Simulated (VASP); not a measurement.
# Rb (I4/mmm) in VASP: notebook

Rb is run at these levels: PBE; tasks: single point.

Everything below comes from runs of VASP 6.6.1. Logs are shortened: lines on timing, memory, paths and dates and some standing lists are left out, and cuts for length are marked.

**1. The cell of the first run**

It takes space group I4/mmm (No. 139, tetragonal). Conventional cell: a = 5.809 Å, b = 5.809 Å, c = 5.369 Å, α = 90.00°, β = 90.00°, γ = 90.00°.

**2. Single point, PBE**

INCAR reads:

```
SYSTEM = Rb
PREC = Accurate
ENCUT = 500
EDIFF = 1E-6
ISMEAR = -1
SIGMA = 0.1
LREAL = .False.
LASPH = .True.
NELM = 120
ALGO = Normal
ISIF = 2
LWAVE = .False.
LCHARG = .False.
GGA = PE
NBANDS = 10
GGA_COMPAT = .False.
```

KPOINTS reads:

```
regular mesh
0
Gamma
  6 6 6
  0 0 0
```

POSCAR reads:

```
Rb
1.0
   -2.9044257119      2.9044257119      2.6845507447
    2.9044257119     -2.9044257119      2.6845507447
    2.9044257119      2.9044257119     -2.6845507447
Rb
1
Direct
    0.0000000000      0.0000000000      0.0000000000
```

Potentials or basis: VASP PAW PBE potentials, release 64 (Rb_sv).

On the command line:

```
$ cat potpaw_PBE.64/Rb_sv/POTCAR > POTCAR
$ mpirun -np 1 vasp_std > vasp.out
```

OUTCAR:

```text
SYSTEM = Rb
   PREC = Accurate
   ENCUT = 500
   EDIFF = 1E-6
   ISMEAR = -1
   LREAL = .False.
   LASPH = .True.
   NELM = 120
   ISIF = 2
   GGA = PE

 ion  position               nearest neighbor table
   1  0.000  0.000  0.000-

  LATTYP: Found a body centered tetragonal cell.
 ALAT       =     5.8088514238
 C/A-ratio  =     0.9242965774

  Lattice vectors:

 A1 = (  -2.9044257119,   2.9044257119,   2.6845507447)
 A2 = (   2.9044257119,  -2.9044257119,   2.6845507447)
 A3 = (   2.9044257119,   2.9044257119,  -2.6845507447)

Analysis of symmetry for initial positions (statically):
=====================================================================
 Subroutine PRICEL returns:
 Original cell was already a primitive cell.

 Routine SETGRP: Setting up the symmetry group for a
 body centered tetragonal supercell.

 Subroutine GETGRP returns: Found 16 space group operations
 (whereof 16 operations were pure point group operations)
 out of a pool of 16 trial point group operations.

The static configuration has the point symmetry D_4h.

Analysis of symmetry for dynamics (positions and initial velocities):
=====================================================================
 Subroutine PRICEL returns:
 Original cell was already a primitive cell.

 Routine SETGRP: Setting up the symmetry group for a
 body centered tetragonal supercell.

 Subroutine GETGRP returns: Found 16 space group operations
 (whereof 16 operations were pure point group operations)
 out of a pool of 16 trial point group operations.

The dynamic configuration has the point symmetry D_4h.

 Subroutine INISYM returns: Found 16 space group operations
 (whereof 16 operations are pure point group operations),
 and found     1 'primitive' translations

----------------------------------------------------------------------------------------

                                     Primitive cell

  volume of cell :      90.5841

  direct lattice vectors                    reciprocal lattice vectors
    -2.904425712  2.904425712  2.684550745     0.000000000  0.172151072  0.186250903
     2.904425712 -2.904425712  2.684550745     0.172151072  0.000000000  0.186250903
     2.904425712  2.904425712 -2.684550745     0.172151072  0.172151072  0.000000000

  length of vectors
     4.906953243  4.906953243  4.906953243     0.253624507  0.253624507  0.243458381

  position of ions in fractional coordinates (direct lattice)
     0.000000000  0.000000000  0.000000000

  ion indices of the primitive-cell ions
   primitive index   ion index
                 1           1

----------------------------------------------------------------------------------------

 KPOINTS: regular mesh

Automatic generation of k-mesh.
 Grid dimensions read from file:
 generate k-points for:    6    6    6

 Generating k-lattice:

  Cartesian coordinates                     Fractional coordinates (reciprocal lattice)
     0.000000000  0.028691845  0.031041817     0.166666667  0.000000000  0.000000000
     0.028691845  0.000000000  0.031041817     0.000000000  0.166666667  0.000000000
     0.028691845  0.028691845  0.000000000     0.000000000  0.000000000  0.166666667

  Length of vectors
     0.042270751  0.042270751  0.040576397

  Shift w.r.t. Gamma in fractional coordinates (k-lattice)
     0.000000000  0.000000000  0.000000000

 Subroutine IBZKPT returns following result:
 ===========================================

 Found     30 irreducible k-points:

 Following reciprocal coordinates:
            Coordinates               Weight
  0.000000  0.000000  0.000000      1.000000
  0.166667 -0.000000  0.000000      8.000000
  0.333333  0.000000  0.000000      8.000000
  0.500000  0.000000  0.000000      4.000000
  0.166667  0.166667  0.000000      8.000000
  0.333333  0.166667  0.000000     16.000000
[... 16 lines left out ...]
 -0.333333 -0.333333  0.166667      8.000000
 -0.166667 -0.333333  0.166667      8.000000
 [... further k-points ...]
   k-points           NKPTS =     30   k-points in BZ     NKDIM =     30   number of bands    NBANDS=     10
   number of dos      NEDOS =    301   number of ions     NIONS =      1
   total plane-waves  NPLWV =  46656
   dimension x,y,z NGX =    36 NGY =   36 NGZ =   36
   dimension x,y,z NGXF=    72 NGYF=   72 NGZF=   72
   ions per type =               1
   NGX,Y,Z   is equivalent  to a cutoff of  12.20, 12.20, 12.20 a.u.
   NGXF,Y,Z  is equivalent  to a cutoff of  24.39, 24.39, 24.39 a.u.
 SYSTEM =  Rb
   PREC   = accura    normal or accurate (medium, high low for compatibility)
   ISTART =      0    job   : 0-new  1-cont  2-samecut
   ICHARG =      2    charge: 1-file 2-atom 10-const
   ISPIN  =      1    spin polarized calculation?
   LNONCOLLINEAR =      F non collinear calculations
   LSORBIT =      F    spin-orbit coupling
   LASPH  =      T    aspherical Exc in radial PAW
   ENCUT  =  500.0 eV  36.75 Ry    6.06 a.u.   8.95  8.95  8.95*2*pi/ulx,y,z
   NELM   =    120;   NELMIN=  2; NELMDL= -5     # of ELM steps
   EDIFF  = 0.1E-05   stopping-criterion for ELM
   LREAL  =      F    real-space projection
   EDIFFG = 0.1E-04   stopping-criterion for IOM
   NSW    =      0    number of steps for IOM
   IBRION =     -1    ionic relax: 0-MD 1-quasi-New 2-CG
   NFREE  =      0    steps in history (QN), initial steepest desc. (CG)
   ISIF   =      2    stress and relaxation
   ISYM   =      2    0-nonsym 1-usesym 2-fastsym
   POTIM  = 0.5000    time-step for ionic-motion
   TEBEG  =    0.0;   TEEND  =   0.0 temperature during run
   PSTRESS=    0.0 pullay stress
   NELECT =       9.0000    total number of electrons
   NUPDOWN=      -1.0000    fix difference up-down
   EMIN   =  10.00;   EMAX   =-10.00  energy-range for DOS
   EFERMI =   0.00;   METHOD = LEGACY
   ISMEAR =    -1;   SIGMA  =   0.10  broadening in eV -4-tet -1-fermi 0-gaus
   EFERMI_NEDOS =   21; number of points for ismear=-14 and -15
   IALGO  =     38    algorithm
   IMIX   =      4    mixing-type and parameters
     AMIX     =   0.40;   BMIX     =  1.00
     AMIX_MAG =   1.60;   BMIX_MAG =  1.00
  volume/ion in A,a.u.               =      90.58       611.29
  Fermi-wavevector in a.u.,A,eV,Ry     =   0.758237  1.432860  7.822306  0.574923
  Thomas-Fermi vector in A             =   1.856763
   LORBIT       =      0    0 simple, 1 ext, 2 COOP (PROOUT), +10 PAW based schemes
   GGA     = PE    functional components
   LHFCALC =     F    Hartree Fock is set to
   AEXX    =    0.0000 exact exchange contribution
   IVDW    =     0    specifies the selected vdW correction
   LEPSILON=     F    determine dielectric tensor
   LRPA    =     F    only Hartree local field effects (RPA)
 non-spin polarized calculation
  energy-cutoff  :      500.00
  volume of cell :       90.58
 maximum number of plane-waves:      2321
   NGX = 17   NGY = 17   NGZ = 17

 number of electron       9.0000000 magnetization

 Free energy of the ion-electron system (eV)
  ---------------------------------------------------
  ext. energy  EPLUGINS =         0.00000000
  ---------------------------------------------------
  free energy    TOTEN  =        -0.94391739 eV

  energy without entropy =       -0.90641499  energy(sigma->0) =       -0.92516619

 E-fermi :   0.0223     XC(G=0):  -5.4768

 val. band max:       -0.0199548251   @ k =   0.5000   0.3333   0.0000
 cond. band min:       0.0419725980   @ k =   0.5000   0.1667   0.0000
 fundamental gap:      0.0619274231
 Fermi energy:         0.0222670056

 k-point     1 :       0.0000    0.0000    0.0000
  band No.  band energies     occupation
      1     -28.8770      2.00000
      2     -12.9192      2.00000
      3     -12.9192      2.00000
      4     -12.9184      2.00000
      5      -1.9554      2.00000
      6       3.4463      0.00000
      7       3.8644      0.00000
      8       3.8644      0.00000
      9       4.3561      0.00000
     10       4.9238      0.00000

 k-point     2 :       0.1667   -0.0000    0.0000
  band No.  band energies     occupation
      1     -28.8759      2.00000
      2     -12.9436      2.00000
      3     -12.9277      2.00000
      4     -12.9197      2.00000
      5      -1.6209      2.00000
      6       3.2063      0.00000
      7       3.2095      0.00000
      8       3.9690      0.00000
      9       4.3695      0.00000
     10       4.6082      0.00000

 k-point     3 :       0.3333    0.0000    0.0000
  band No.  band energies     occupation
      1     -28.8737      2.00000
      2     -12.9921      2.00000
      3     -12.9445      2.00000
      4     -12.9215      2.00000
      5      -0.7061      1.99863
      6       1.9259      0.00000
      7       2.6863      0.00000
      8       4.5545      0.00000
      9       4.6586      0.00000
     10       4.7748      0.00000

 k-point     4 :       0.5000    0.0000    0.0000
  band No.  band energies     occupation
      1     -28.8726      2.00000
      2     -13.0158      2.00000
      3     -12.9529      2.00000
      4     -12.9223      2.00000
      5       0.3141      0.10249
      6       0.8751      0.00040
      7       2.4789      0.00000
      8       4.3296      0.00000
      9       5.0858      0.00000
     10       5.4445      0.00000

 k-point     5 :       0.1667    0.1667    0.0000
  band No.  band energies     occupation
      1     -28.8742      2.00000
      2     -12.9783      2.00000
      3     -12.9368      2.00000
      4     -12.9279      2.00000
      5      -0.9685      1.99990
      6       2.4257      0.00000
      7       2.6326      0.00000
      8       4.2703      0.00000
      9       4.3052      0.00000
     10       5.0413      0.00000

 k-point     6 :       0.3333    0.1667    0.0000
  band No.  band energies     occupation
      1     -28.8726      2.00000
      2     -13.0048      2.00000
      3     -12.9566      2.00000
      4     -12.9300      2.00000
      5       0.1361      0.48508
      6       1.3483      0.00000
      7       2.2121      0.00000
      8       4.0723      0.00000
      9       4.7075      0.00000
     10       5.4773      0.00000
[... 183 lines left out ...]
 k-point    21 :      -0.3333    0.5000    0.1667
  band No.  band energies     occupation
      1     -28.8716      2.00000
      2     -12.9971      2.00000
      3     -12.9738      2.00000
      4     -12.9432      2.00000
      5       0.4438      0.02912
      6       1.4527      0.00000
      7       2.1423      0.00000
      8       3.7332      0.00000
      9       4.1785      0.00000
     10       5.2735      0.00000

 k-point    22 :      -0.1667    0.5000    0.1667
  band No.  band energies     occupation
      1     -28.8718      2.00000
      2     -13.0081      2.00000
      3     -12.9629      2.00000
      4     -12.9385      2.00000
      5       0.6210      0.00501
      6       0.9793      0.00014
      7       2.6160      0.00000
      8       3.1099      0.00000
      9       4.8926      0.00000
     10       5.8101      0.00000

 k-point    23 :      -0.3333   -0.3333    0.1667
  band No.  band energies     occupation
      1     -28.8714      2.00000
      2     -12.9971      2.00000
      3     -12.9771      2.00000
      4     -12.9460      2.00000
      5       0.7119      0.00202
      6       1.3826      0.00000
      7       1.9872      0.00000
      8       3.5318      0.00000
      9       4.2697      0.00000
     10       5.2827      0.00000

 k-point    24 :      -0.1667   -0.3333    0.1667
  band No.  band energies     occupation
      1     -28.8727      2.00000
      2     -12.9907      2.00000
      3     -12.9536      2.00000
      4     -12.9406      2.00000
      5      -0.3271      1.94102
      6       1.9315      0.00000
      7       2.7736      0.00000
      8       3.2778      0.00000
      9       4.7226      0.00000
     10       4.9863      0.00000

 [... further k-points ...]

------------------------ aborting loop because EDIFF is reached ----------------------------------------

  FORCE on cell =-STRESS in cart. coord.  units (eV):
  Direction    XX          YY          ZZ          XY          YZ          ZX
  --------------------------------------------------------------------------------------
  -------------------------------------------------------------------------------------
  Total        0.0080025      0.0080025      0.0506741      0.0000000     -0.0000000      0.0000000
  in kB        0.1415416      0.1415416      0.8962808      0.0000000     -0.0000000      0.0000000
  external PRESSURE =       0.3931213 kB  Pullay stress =       0.0000000 kB

 VOLUME and BASIS-vectors are now :
 -----------------------------------------------------------------------------
  energy-cutoff  :      500.00
  volume of cell :       90.58
      direct lattice vectors                 reciprocal lattice vectors
    -2.904425712  2.904425712  2.684550745     0.000000000  0.172151072  0.186250903
     2.904425712 -2.904425712  2.684550745     0.172151072  0.000000000  0.186250903
     2.904425712  2.904425712 -2.684550745     0.172151072  0.172151072  0.000000000

 POSITION                                       TOTAL-FORCE (eV/Angst)
 -----------------------------------------------------------------------------------
      0.00000      0.00000      0.00000         0.000000     -0.000000      0.000000
 -----------------------------------------------------------------------------------
    total drift:                               -0.000000      0.000000      0.000000

  FREE ENERGIE OF THE ION-ELECTRON SYSTEM (eV)
  ---------------------------------------------------
  free  energy   TOTEN  =        -0.9439173906 eV

  energy  without entropy=       -0.9064149941  energy(sigma->0) =       -0.92516619
```

It took 15 s on 1 thread of Intel Xeon Platinum 8259CL at 2.50GHz (Skylake/Cascade Lake), shared host; peak memory 0.2 GiB.

Results:

```yaml
Free_energy: -0.9439 eV
Pressure: 0.0 GPa
Band_gap_on_the_k_mesh: zero (an odd number of electrons rules out a gap without spin polarisation)
```

Stress tensor (GPa, compression positive):
```
0.01 0.00 0.00
0.00 0.01 0.00
0.00 0.00 0.09
```

**3. Single point, PBE**

This run uses another cell than the first one, of 93.44 Å³/atom.

Edit INCAR of step 2 so:

```diff
@@ -12,4 +12,6 @@
 LWAVE = .False.
-LCHARG = .False.
+LCHARG = .True.
 GGA = PE
+LELF = .True.
+LVHAR = .True.
 NBANDS = 10
```

KPOINTS is that of step 2.

POSCAR reads:

```
Rb
1.0
   -2.9346823239      2.9346823239      2.7125168276
    2.9346823239     -2.9346823239      2.7125168276
    2.9346823239      2.9346823239     -2.7125168276
Rb
1
Direct
    0.0000000000      0.0000000000      0.0000000000
```

Potentials or basis: VASP PAW PBE potentials, release 64 (Rb_sv).

On the command line:

```
$ cat potpaw_PBE.64/Rb_sv/POTCAR > POTCAR
$ mpirun -np 1 vasp_std > vasp.out
```

It took 17 s on 1 thread of Intel Xeon Platinum 8259CL at 2.50GHz (Skylake/Cascade Lake), shared host; peak memory 0.2 GiB.

It converged, with:

| Item | Value |
| --- | --- |
| Free energy | -0.9439 eV |
| Pressure | 0.0 GPa |
| Band gap on the k mesh | zero (an odd number of electrons rules out a gap without spin polarisation) |

Levels at points of the mesh, in eV from the Fermi level:
```
           k point  band 2  band 3  band 4  band 5  band 6  band 7
(0.00, 0.00, 0.00)  -12.96  -12.96  -12.96   -1.94    3.40    3.81
(0.50, 0.00, 0.00)  -13.05  -12.99  -12.96    0.30    0.83    2.45
(0.50, 0.50, 0.00)  -13.05  -12.98  -12.96    0.15    0.65    2.88
(0.50, 0.50, 0.50)  -13.03  -13.03  -13.01    1.18    1.36    2.94
```

**4. Single point, PBE**

This run uses another cell than the first one, of 96.31 Å³/atom.

INCAR reads:

```
SYSTEM = Rb
PREC = Accurate ; ENCUT = 500
EDIFF = 1E-6 ; ISMEAR = -1
SIGMA = 0.1 ; LREAL = .FALSE.
LASPH = .TRUE. ; NELM = 120
ALGO = Normal ; ISIF = 2
LWAVE = .FALSE. ; LCHARG = .FALSE.
GGA = PE ; NBANDS = 10
GGA_COMPAT = .FALSE.
```

KPOINTS reads:

```
Automatic mesh
0
G
  6 6 6
  0 0 0
```

POSCAR reads:

```
Rb
1.0
   -2.9643275861      2.9643275861      2.7399178421
    2.9643275861     -2.9643275861      2.7399178421
    2.9643275861      2.9643275861     -2.7399178421
Rb
1
Direct
    0.0000000000      0.0000000000      0.0000000000
```

Potentials or basis: VASP PAW PBE potentials, release 64 (Rb_sv).

On the command line:

```
$ cat potpaw_PBE.64/Rb_sv/POTCAR > POTCAR
$ mpirun -np 1 vasp_std > vasp.out
```

OUTCAR:

```text
SYSTEM = Rb
   PREC = Accurate
   ENCUT = 500
   EDIFF = 1E-6
   ISMEAR = -1
   LREAL = .FALSE.
   LASPH = .TRUE.
   NELM = 120
   ISIF = 2
   GGA = PE

 ion  position               nearest neighbor table
   1  0.000  0.000  0.000-

  LATTYP: Found a body centered tetragonal cell.
 ALAT       =     5.9286551722
 C/A-ratio  =     0.9242965774

  Lattice vectors:

 A1 = (  -2.9643275861,   2.9643275861,   2.7399178421)
 A2 = (   2.9643275861,  -2.9643275861,   2.7399178421)
[... 492 lines left out ...]

 [... further k-points ...]

------------------------ aborting loop because EDIFF is reached ----------------------------------------

  FORCE on cell =-STRESS in cart. coord.  units (eV):
  Direction    XX          YY          ZZ          XY          YZ          ZX
  --------------------------------------------------------------------------------------
  -------------------------------------------------------------------------------------
  Total       -0.0821530     -0.0821530     -0.0438807      0.0000000      0.0000000      0.0000000
  in kB       -1.3667337     -1.3667337     -0.7300185      0.0000000      0.0000000      0.0000000
  external PRESSURE =      -1.1544953 kB  Pullay stress =       0.0000000 kB

 VOLUME and BASIS-vectors are now :
 -----------------------------------------------------------------------------
  energy-cutoff  :      500.00
  volume of cell :       96.31
      direct lattice vectors                 reciprocal lattice vectors
    -2.964327586  2.964327586  2.739917842     0.000000000  0.168672316  0.182487224
     2.964327586 -2.964327586  2.739917842     0.168672316  0.000000000  0.182487224
     2.964327586  2.964327586 -2.739917842     0.168672316  0.168672316  0.000000000

 POSITION                                       TOTAL-FORCE (eV/Angst)
 -----------------------------------------------------------------------------------
      0.00000      0.00000      0.00000         0.000000      0.000000      0.000000
 -----------------------------------------------------------------------------------
    total drift:                                0.000000     -0.000000     -0.000000

  FREE ENERGIE OF THE ION-ELECTRON SYSTEM (eV)
  ---------------------------------------------------
  free  energy   TOTEN  =        -0.9424415390 eV

  energy  without entropy=       -0.9046414470  energy(sigma->0) =       -0.92354149
```

OSZICAR:

```text
N       E                     dE             d eps       ncg     rms          rms(c)
DAV:   1     0.442550611043E+02    0.44255E+02   -0.30880E+03   600   0.620E+02
DAV:   2     0.200676230097E+01   -0.42248E+02   -0.41518E+02   688   0.125E+02
DAV:   3    -0.783327486215E+00   -0.27901E+01   -0.27815E+01   774   0.326E+01
DAV:   4    -0.938008851487E+00   -0.15468E+00   -0.15446E+00   836   0.637E+00
DAV:   5    -0.940455647709E+00   -0.24468E-02   -0.24467E-02   796   0.822E-01    0.114E+00
DAV:   6    -0.941267644682E+00   -0.81200E-03   -0.20780E-03   840   0.261E-01    0.679E-01
DAV:   7    -0.942302694300E+00   -0.10350E-02   -0.28852E-03   670   0.311E-01    0.441E-02
DAV:   8    -0.942427169974E+00   -0.12448E-03   -0.11099E-04   718   0.781E-02    0.223E-02
DAV:   9    -0.942441618449E+00   -0.14448E-04   -0.14657E-05   764   0.298E-02    0.536E-03
DAV:  10    -0.942441539015E+00    0.79434E-07   -0.33846E-06   868   0.100E-02
   1 F= -.94244154E+00 E0= -.92354149E+00  d E =-.378001E-01
```

It took 22 s on 1 thread of Intel Xeon Platinum 8259CL at 2.50GHz (Skylake/Cascade Lake), shared host; peak memory 0.23 GiB.

What came out:

```yaml
Free_energy: -0.9424 eV
Pressure: -0.1 GPa
Band_gap_on_the_k_mesh: zero (an odd number of electrons rules out a gap without spin polarisation)
```

[end of part 1 of 2]

The gap in the log of VASP goes by the Fermi energy; the results here count the filled bands.